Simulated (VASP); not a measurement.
Runs of VASP 6.6.1 on TiAl. The structure is that of space group Pm-3m (No. 221), or close to it. The cells are those of the table. 

```tsv
cell	gap on the mesh (eV)	pressure (GPa)
a = 3.070 Å, 2 atoms	none	11.7
a = 3.238 Å, 2 atoms	none	-7.7
a = 3.099 Å, 2 atoms	none	(a)
a = 3.128 Å, 2 atoms	none	3.5
a = 3.211 Å, 2 atoms	none	(b)
```

Alike in all rows: task single point; level PBEsol; potentials or basis VASP PAW PBE potentials, release 64 (Ti_sv, Al); no spin polarisation; k mesh 16 × 16 × 16; cutoff (eV) 520; smearing gaussian 0.15 eV.

**Question.** Estimate the missing entries.

**Answer.** (a) 7.4; (b) -5.4.

Caveats: the PAW data sets were made with another functional, which shifts forces and pressure a little; the cell stands under pressure (at least some runs); the cell stands under tension (at least some runs).

A gap of «none» marks levels without a gap at the run's occupations.

Cost: 5 timed runs behind this (PBEsol single point; inputs of 2 atoms) took 29 s to 1.7 min of wall time each (median 42 s), on one MPI rank of various AMD EPYC and Intel Xeon processors. Launch command: `mpirun -np 1 vasp_std > vasp.out`. The hosts were shared with other jobs, which can slow a run.
